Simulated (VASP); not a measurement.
Write the native input for VASP 6.6.1 that does the following.

| Item | Value |
| --- | --- |
| Task | relaxation of cell and atoms |
| Functional | PBEsol |
| Potentials or basis | VASP PAW PBE potentials, release 64 (Ti_sv, Co) |
| Cutoff | 600 eV |
| k mesh | 14 × 14 × 14 |
| Occupations | gaussian, width 0.1 eV |
| Spin | collinear spin, ferromagnetic start |
| Starting moments | [0.0, 0.52] μB |
| Target pressure | 25 GPa |
| Dipole correction | no |
| Further INCAR settings | ALGO = Normal; EDIFF = 1e-06; IBRION = 2; EDIFFG = -0.008; NSW = 70; ISIF = 3 |

The structure of TiCo lies in POSCAR:

```
TiCo
1.0
    2.8316324110      0.0000000000      0.0000000000
    0.0000000000      2.8316324110      0.0000000000
    0.0000000000      0.0000000000      2.8316324110
Ti Co
1 1
Direct
    0.0000000000      0.0000000000      0.0000000000
    0.5000000000      0.5000000000      0.5000000000
```

The input as run:

INCAR

```
PREC = Accurate ; ENCUT = 600
EDIFF = 1E-6 ; ISMEAR = 0
SIGMA = 0.1 ; LREAL = False
LASPH = True ; NELM = 150
ALGO = Normal ; ISIF = 3
LWAVE = False ; LCHARG = False
ISPIN = 2 ; MAGMOM = 0 0.52
LORBIT = 11 ; LMAXMIX = 4
GGA = PS ; IBRION = 2
NSW = 70 ; EDIFFG = -0.008
PSTRESS = 250.0
```

KPOINTS

```
Automatic mesh
0
Gamma
  14 14 14
```

Potentials or basis: VASP PAW PBE potentials, release 64 (Ti_sv, Co).

Command:

```sh
$ cat potpaw_PBE.64/Ti_sv/POTCAR potpaw_PBE.64/Co/POTCAR > POTCAR
$ mpirun -np 1 vasp_std > vasp.out
```

Results of the run:

* Pressure after relaxing: 25.0 GPa
* Net moment: 0.26 μB per cell
* Site moments: Ti +0.02; Co +0.25 μB
* Valence electrons inside the program's atomic spheres: Ti 10.55; Co 8.60

Caveat: the relaxation stopped at its first step, so nothing moved; the cell is relaxed towards a set pressure, so the run minimises the enthalpy, not the energy; the PAW data sets were made with another functional, which shifts forces and pressure a little.

Wall time 48 s on 1 thread of Intel(R) Xeon(R) 6975P-C (Granite Rapids), on a shared host, peak memory 0.21 GiB.
